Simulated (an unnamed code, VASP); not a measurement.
## C in VASP and in the unnamed code

```
C
1.0
     0.00000    1.85028    1.85028
     1.78340    0.06688    1.78340
     1.78340    1.78340    0.06688
C
2
Direct
  0.50000 0.50000 0.50000
  0.75000 0.75000 0.75000
```

Change from the starting cell: strain +0.0750 x Voigt [0, 0, 0, 1, 0, 0], atoms carried along.

Alike in both runs: task single point; functional r2SCAN; k mesh 12 × 12 × 12; occupations gaussian, width 0.05 eV; no spin polarisation.

|  | VASP | unnamed code |
| --- | --- | --- |
| version | VASP 6.6.1 | unnamed code |
| potentials or method | VASP PAW PBE potentials, release 64 (C_h) | scalar-relativistic, plane waves, PAW |
| plane-wave cutoff (eV) | 1430 | 500 |
| valence electrons in the cell | 8 | 8 |

The unnamed code gave:

| Property | Result |
| --- | --- |
| gap on the k mesh at the Fermi level (eV) | 3.54 |
| least direct gap on the mesh (eV) | 4.70 |
| pressure (GPa) | 0.6 |
| traceless stress, the component that is largest in VASP (GPa) | -43.79 |
| rms of the force components (eV/Å) | 0.086 |

Task: What did VASP give for the same quantities?

Result: gap on the k mesh at the Fermi level (eV): 3.54; least direct gap on the mesh (eV): 4.70; pressure (GPa): 0.0; traceless stress, the component that is largest in VASP (GPa): -43.81; rms of the force components (eV/Å): 0.081.

VASP's potentials were made for PBE, not for r2SCAN. Atom by atom the forces differ by 0.005 eV/Å (rms over components).

Cost of the runs:

- unnamed code: 5.7 s of wall time on 1 thread of an AMD EPYC (Zen 3), started by `dft run input.yaml --threads 1 --pin off --max-ram 2560MiB --backend cpu --events-out ev --progress --plain --runs-dir out`.

Each run was timed once on a host shared with other jobs, which can slow it. A time includes anything else that the run computed. The unnamed code was a development build.
